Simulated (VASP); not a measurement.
Runs of VASP 6.6.1 on C. The structure is that of space group P6_3/mmc (No. 194), or close to it. The cells are those of the table. 

```csv
cell,gap on the mesh (eV),pressure (GPa)
"a = 2.534, b = 2.534, c = 6.784 Å, angles 90.0, 90.0, 120.0°, 4 atoms",none,-22.6
"a = 2.617, b = 2.617, c = 6.362 Å, angles 90.0, 90.0, 120.0°, 4 atoms",none,-42.2
"a = 2.494, b = 2.494, c = 7.006 Å, angles 90.0, 90.0, 120.0°, 4 atoms",none,-11.1
"a = 2.575, b = 2.575, c = 6.570 Å, angles 90.0, 90.0, 120.0°, 4 atoms",none,(b)
"a = 2.555, b = 2.555, c = 6.676 Å, angles 90.0, 90.0, 120.0°, 4 atoms",none,-27.9
"a = 2.638, b = 2.638, c = 6.260 Å, angles 90.0, 90.0, 120.0°, 4 atoms",none,-46.4
"a = 2.514, b = 2.514, c = 6.894 Å, angles 90.0, 90.0, 120.0°, 4 atoms",none,-17.0
"a = 2.532, b = 2.532, c = 6.944 Å, angles 90.0, 90.0, 120.0°, 4 atoms",none,(a)
"a = 2.596, b = 2.596, c = 6.465 Å, angles 90.0, 90.0, 120.0°, 4 atoms",none,(c)
"a = 2.615, b = 2.615, c = 6.512 Å, angles 90.0, 90.0, 120.0°, 4 atoms",none,-41.1
"a = 2.454, b = 2.454, c = 7.235 Å, angles 90.0, 90.0, 120.0°, 4 atoms",none,1.5
"a = 2.474, b = 2.474, c = 7.119 Å, angles 90.0, 90.0, 120.0°, 4 atoms",none,-5.0
```

Alike in all rows: task single point; level PBEsol+D3(BJ); potentials or basis VASP PAW PBE potentials, release 64 (C); no spin polarisation; k mesh 21 × 21 × 8; cutoff (eV) 520; smearing gaussian 0.15 eV.

**Question.** Estimate the missing entries.

**Answer.** (a) -21.6; (b) -32.9; (c) -37.7.

Caveats: the PAW data sets were made with another functional, which shifts forces and pressure a little; the stress differs along the axes, from -33 to -1 GPa (at least some runs); the stress differs along the axes, from -64 to 2 GPa (at least some runs); the stress differs along the axes, from -16 to -2 GPa (at least some runs); the stress differs along the axes, from -49 to 0 GPa (at least some runs); the stress differs along the axes, from -42 to -0 GPa (at least some runs); the stress differs along the axes, from -71 to 3 GPa (at least some runs).

A gap of «none» marks levels without a gap at the run's occupations.

Run times: 12 timed runs behind this (PBEsol+D3(BJ) single point; inputs of 4 atoms) needed 2.1 to 4.7 min of wall time each (median 2.8 min), on one MPI rank of AMD EPYC 7R43 (Zen 3). Launch command: `mpirun -np 1 vasp_std > vasp.out`. The hosts were shared, so the times are rough.
